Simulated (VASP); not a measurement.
# MgSe (F-43m) in VASP: notebook

The runs below take MgSe through single point, with PBE, BLYP, PBE+D4.

All numbers are computed with VASP 6.6.1; they aren't measurements. Logs are shortened: lines on timing, memory, paths and dates and some standing lists are left out, and cuts for length are marked.

**1. The cell of the first run**

It takes space group F-43m (No. 216, cubic). Conventional cell: a = 5.938 Å, b = 5.938 Å, c = 5.938 Å, α = 90.00°, β = 90.00°, γ = 90.00°. Mg (site symmetry -43m) has 4 Se at 2.57 Å within 3.4 Å. Within 3.4 Å of Se (site symmetry -43m) lie 4 Mg at 2.57 Å.

**2. Single point, PBE**

Contents of INCAR:

```
SYSTEM = MgSe
  PREC = Accurate
  ENCUT = 600
  EDIFF = 1E-6
  ISMEAR = -4
  SIGMA = 0.1
  LREAL = .False.
  LASPH = .True.
  NELM = 120
  ALGO = Normal
  ISIF = 2
  LWAVE = .False.
  LCHARG = .True.
  GGA = PE
  LELF = .True.
  LVHAR = .True.
  NBANDS = 11
  GGA_COMPAT = .False.
```

Contents of KPOINTS:

```
Automatic mesh
0
Gamma
  4 4 4
  0 0 0
```

Contents of POSCAR:

```
MgSe
1.0
    0.0000000000      2.9689276942      2.9689276942
    2.9689276942      0.0000000000      2.9689276942
    2.9689276942      2.9689276942      0.0000000000
Mg Se
1 1
Direct
    0.0000000000      0.0000000000      0.0000000000
    0.2500000000      0.2500000000      0.2500000000
```

Potentials or basis: VASP PAW PBE potentials, release 64 (Mg, Se).

Command:

```console
$ cat potpaw_PBE.64/Mg/POTCAR potpaw_PBE.64/Se/POTCAR > POTCAR
$ mpirun -np 1 vasp_std > vasp.out
```

OUTCAR:

```text
SYSTEM = MgSe
   PREC = Accurate
   ENCUT = 600
   EDIFF = 1E-6
   ISMEAR = -4
   LREAL = .False.
   LASPH = .True.
   NELM = 120
   ISIF = 2
   GGA = PE

 ion  position               nearest neighbor table
   1  0.000  0.000  0.000-   2 2.57   2 2.57   2 2.57   2 2.57
   2  0.250  0.250  0.250-   1 2.57   1 2.57   1 2.57   1 2.57

  LATTYP: Found a face centered cubic cell.
 ALAT       =     5.9378553884

  Lattice vectors:

 A1 = (   0.0000000000,   2.9689276942,   2.9689276942)
 A2 = (   2.9689276942,   0.0000000000,   2.9689276942)
 A3 = (   2.9689276942,   2.9689276942,   0.0000000000)

Analysis of symmetry for initial positions (statically):
=====================================================================
 Subroutine PRICEL returns:
 Original cell was already a primitive cell.

 Routine SETGRP: Setting up the symmetry group for a
 face centered cubic supercell.

 Subroutine GETGRP returns: Found 24 space group operations
 (whereof 24 operations were pure point group operations)
 out of a pool of 48 trial point group operations.

The static configuration has the point symmetry T_d .

Analysis of symmetry for dynamics (positions and initial velocities):
=====================================================================
 Subroutine PRICEL returns:
 Original cell was already a primitive cell.

 Routine SETGRP: Setting up the symmetry group for a
 face centered cubic supercell.

 Subroutine GETGRP returns: Found 24 space group operations
 (whereof 24 operations were pure point group operations)
 out of a pool of 48 trial point group operations.

The dynamic configuration has the point symmetry T_d .

 Subroutine INISYM returns: Found 24 space group operations
 (whereof 24 operations are pure point group operations),
 and found     1 'primitive' translations

----------------------------------------------------------------------------------------

                                     Primitive cell

  volume of cell :      52.3394

  direct lattice vectors                    reciprocal lattice vectors
     0.000000000  2.968927694  2.968927694    -0.168410972  0.168410972  0.168410972
     2.968927694  0.000000000  2.968927694     0.168410972 -0.168410972  0.168410972
     2.968927694  2.968927694  0.000000000     0.168410972  0.168410972 -0.168410972

  length of vectors
     4.198697811  4.198697811  4.198697811     0.291696361  0.291696361  0.291696361

  position of ions in fractional coordinates (direct lattice)
     0.000000000  0.000000000  0.000000000
     0.250000000  0.250000000  0.250000000

  ion indices of the primitive-cell ions
   primitive index   ion index
                 1           1
                 2           2

----------------------------------------------------------------------------------------

 KPOINTS: Automatic mesh

Automatic generation of k-mesh.
 Grid dimensions read from file:
 generate k-points for:    4    4    4

 Generating k-lattice:

  Cartesian coordinates                     Fractional coordinates (reciprocal lattice)
    -0.042102743  0.042102743  0.042102743     0.250000000  0.000000000  0.000000000
     0.042102743 -0.042102743  0.042102743     0.000000000  0.250000000  0.000000000
     0.042102743  0.042102743 -0.042102743     0.000000000  0.000000000  0.250000000

  Length of vectors
     0.072924090  0.072924090  0.072924090

  Shift w.r.t. Gamma in fractional coordinates (k-lattice)
     0.000000000  0.000000000  0.000000000

 TETIRR: Found      9 inequivalent tetrahedra from      384

 Subroutine IBZKPT returns following result:
 ===========================================

 Found      8 irreducible k-points:

 Following reciprocal coordinates:
            Coordinates               Weight
  0.000000  0.000000  0.000000      1.000000
  0.250000  0.000000  0.000000      8.000000
  0.500000  0.000000  0.000000      4.000000
  0.250000  0.250000  0.000000      6.000000
  0.500000  0.250000  0.000000     24.000000
 -0.250000  0.250000  0.000000     12.000000
  0.500000  0.500000  0.000000      3.000000
 -0.250000  0.500000  0.250000      6.000000
   k-points           NKPTS =      8   k-points in BZ     NKDIM =      8   number of bands    NBANDS=     11
   number of dos      NEDOS =    301   number of ions     NIONS =      2
   total plane-waves  NPLWV =  46656
   dimension x,y,z NGX =    36 NGY =   36 NGZ =   36
   dimension x,y,z NGXF=    72 NGYF=   72 NGZF=   72
   ions per type =               1   1
   NGX,Y,Z   is equivalent  to a cutoff of  14.25, 14.25, 14.25 a.u.
   NGXF,Y,Z  is equivalent  to a cutoff of  28.51, 28.51, 28.51 a.u.
 SYSTEM =  MgSe
   PREC   = accura    normal or accurate (medium, high low for compatibility)
   ISTART =      0    job   : 0-new  1-cont  2-samecut
   ICHARG =      2    charge: 1-file 2-atom 10-const
   ISPIN  =      1    spin polarized calculation?
   LNONCOLLINEAR =      F non collinear calculations
   LSORBIT =      F    spin-orbit coupling
   LASPH  =      T    aspherical Exc in radial PAW
   ENCUT  =  600.0 eV  44.10 Ry    6.64 a.u.   8.39  8.39  8.39*2*pi/ulx,y,z
   NELM   =    120;   NELMIN=  2; NELMDL= -5     # of ELM steps
   EDIFF  = 0.1E-05   stopping-criterion for ELM
   LREAL  =      F    real-space projection
   EDIFFG = 0.1E-04   stopping-criterion for IOM
   NSW    =      0    number of steps for IOM
   IBRION =     -1    ionic relax: 0-MD 1-quasi-New 2-CG
   NFREE  =      0    steps in history (QN), initial steepest desc. (CG)
   ISIF   =      2    stress and relaxation
   ISYM   =      2    0-nonsym 1-usesym 2-fastsym
   POTIM  = 0.5000    time-step for ionic-motion
   TEBEG  =    0.0;   TEEND  =   0.0 temperature during run
   PSTRESS=    0.0 pullay stress
   NELECT =       8.0000    total number of electrons
   NUPDOWN=      -1.0000    fix difference up-down
   EMIN   =  10.00;   EMAX   =-10.00  energy-range for DOS
   EFERMI =   0.00;   METHOD = LEGACY
   ISMEAR =    -4;   SIGMA  =   0.10  broadening in eV -4-tet -1-fermi 0-gaus
   EFERMI_NEDOS =   21; number of points for ismear=-14 and -15
   IALGO  =     38    algorithm
   IMIX   =      4    mixing-type and parameters
     AMIX     =   0.40;   BMIX     =  1.00
     AMIX_MAG =   1.60;   BMIX_MAG =  1.00
  volume/ion in A,a.u.               =      26.17       176.60
  Fermi-wavevector in a.u.,A,eV,Ry     =   0.875310  1.654096 10.424342  0.766168
  Thomas-Fermi vector in A             =   1.994963
   LORBIT       =      0    0 simple, 1 ext, 2 COOP (PROOUT), +10 PAW based schemes
   GGA     = PE    functional components
   LHFCALC =     F    Hartree Fock is set to
   AEXX    =    0.0000 exact exchange contribution
   IVDW    =     0    specifies the selected vdW correction
   LEPSILON=     F    determine dielectric tensor
   LRPA    =     F    only Hartree local field effects (RPA)
 non-spin polarized calculation
 Fermi weights with tetrahedron method witout Bloechl corrections
  energy-cutoff  :      600.00
  volume of cell :       52.34
 maximum number of plane-waves:      1807
 NGX is ok and might be reduce to    36
   NGX = 17   NGY = 17   NGZ = 17

 number of electron       8.0000000 magnetization

 Free energy of the ion-electron system (eV)
  ---------------------------------------------------
  ext. energy  EPLUGINS =         0.00000000
  ---------------------------------------------------
  free energy    TOTEN  =        -7.49236095 eV

  energy without entropy =       -7.49236095  energy(sigma->0) =       -7.49236095

 E-fermi :   0.7156     XC(G=0):  -8.1926

 val. band max:        0.7112092128   @ k =   0.0000   0.0000   0.0000
 cond. band min:       3.3653006721   @ k =   0.0000   0.0000   0.0000
 fundamental gap:      2.6540914593
 Fermi energy:         0.7156395308

 k-point     1 :       0.0000    0.0000    0.0000
  band No.  band energies     occupation
      1     -10.9018      2.00000
      2       0.7112      2.00000
      3       0.7112      2.00000
      4       0.7112      2.00000
      5       3.3653      0.00000
      6       7.8266      0.00000
      7       7.8266      0.00000
      8       7.8266      0.00000
      9      10.9999      0.00000
     10      10.9999      0.00000
     11      12.3998      0.00000

 k-point     2 :       0.2500    0.0000    0.0000
  band No.  band energies     occupation
      1     -10.6391      2.00000
      2      -1.2703      2.00000
      3       0.5145      2.00000
      4       0.5145      2.00000
      5       4.9002      0.00000
      6       7.8878      0.00000
      7       8.0857      0.00000
      8       8.0857      0.00000
      9      10.4438      0.00000
     10      10.4438      0.00000
     11      11.5997      0.00000

 k-point     3 :       0.5000    0.0000    0.0000
  band No.  band energies     occupation
      1     -10.3377      2.00000
      2      -2.5123      2.00000
      3       0.3431      2.00000
      4       0.3431      2.00000
      5       4.9415      0.00000
      6       7.6403      0.00000
      7       7.6403      0.00000
      8       8.9075      0.00000
      9      12.3100      0.00000
     10      13.5072      0.00000
     11      13.5072      0.00000

 k-point     4 :       0.2500    0.2500    0.0000
  band No.  band energies     occupation
      1     -10.5523      2.00000
      2      -1.1837      2.00000
      3       0.0893      2.00000
      4       0.0893      2.00000
      5       5.3203      0.00000
      6       6.3598      0.00000
      7       8.4842      0.00000
      8       9.4171      0.00000
      9       9.4171      0.00000
     10      12.0044      0.00000
     11      14.9387      0.00000

 k-point     5 :       0.5000    0.2500    0.0000
  band No.  band energies     occupation
      1     -10.2500      2.00000
      2      -2.0657      2.00000
      3      -0.7004      2.00000
      4      -0.0663      2.00000
      5       5.3335      0.00000
      6       7.1008      0.00000
      7       8.4869      0.00000
      8       9.3040      0.00000
      9      11.4849      0.00000
     10      13.4372      0.00000
     11      14.4505      0.00000

 k-point     6 :      -0.2500    0.2500    0.0000
  band No.  band energies     occupation
      1     -10.3501      2.00000
      2      -1.8444      2.00000
      3      -0.7765      2.00000
      4       0.3211      2.00000
      5       6.2431      0.00000
      6       7.0829      0.00000
      7       8.0953      0.00000
      8       8.6842      0.00000
      9       9.9820      0.00000
     10      12.6429      0.00000
     11      14.0517      0.00000

 k-point     7 :       0.5000    0.5000    0.0000
  band No.  band energies     occupation
      1     -10.1534      2.00000
      2      -2.2409      2.00000
      3      -0.4033      2.00000
      4      -0.4033      2.00000
      5       4.1354      0.00000
      6       5.5987      0.00000
      7      11.4634      0.00000
      8      12.0093      0.00000
      9      12.0093      0.00000
     10      14.2961      0.00000
     11      14.2961      0.00000

 k-point     8 :      -0.2500    0.5000    0.2500
  band No.  band energies     occupation
      1     -10.1474      2.00000
      2      -1.7793      2.00000
      3      -1.1774      2.00000
      4      -0.6944      2.00000
      5       5.9124      0.00000
      6       7.8581      0.00000
      7       8.2560      0.00000
      8       8.4215      0.00000
      9      12.2476      0.00000
     10      13.5702      0.00000
     11      14.2228      0.00000

------------------------ aborting loop because EDIFF is reached ----------------------------------------

  FORCE on cell =-STRESS in cart. coord.  units (eV):
  Direction    XX          YY          ZZ          XY          YZ          ZX
  --------------------------------------------------------------------------------------
  -------------------------------------------------------------------------------------
  Total        0.4702643      0.4702643      0.4702643     -0.0000000      0.0000000     -0.0000000
  in kB       14.3954004     14.3954004     14.3954004     -0.0000000      0.0000000     -0.0000000
  external PRESSURE =      14.3954004 kB  Pullay stress =       0.0000000 kB

 VOLUME and BASIS-vectors are now :
 -----------------------------------------------------------------------------
  energy-cutoff  :      600.00
  volume of cell :       52.34
      direct lattice vectors                 reciprocal lattice vectors
     0.000000000  2.968927694  2.968927694    -0.168410972  0.168410972  0.168410972
     2.968927694  0.000000000  2.968927694     0.168410972 -0.168410972  0.168410972
     2.968927694  2.968927694  0.000000000     0.168410972  0.168410972 -0.168410972

 POSITION                                       TOTAL-FORCE (eV/Angst)
 -----------------------------------------------------------------------------------
      0.00000      0.00000      0.00000        -0.000000     -0.000000     -0.000000
      1.48446      1.48446      1.48446         0.000000      0.000000      0.000000
 -----------------------------------------------------------------------------------
    total drift:                                0.000000      0.000000      0.000000

  FREE ENERGIE OF THE ION-ELECTRON SYSTEM (eV)
  ---------------------------------------------------
  free  energy   TOTEN  =        -7.4923609456 eV

  energy  without entropy=       -7.4923609456  energy(sigma->0) =       -7.49236095
```

Run time: 11 s. Hardware: 1 thread of AMD EPYC 7R13 (Zen 3), shared host; peak memory 0.17 GiB.

What came out:

```yaml
Free_energy: -7.4924 eV
Pressure: 1.4 GPa
Band_gap_on_the_k_mesh: 2.65 eV, direct
```

Caveat: the k points lie up to 0.46 Å⁻¹ apart.

[end of part 1 of 2]
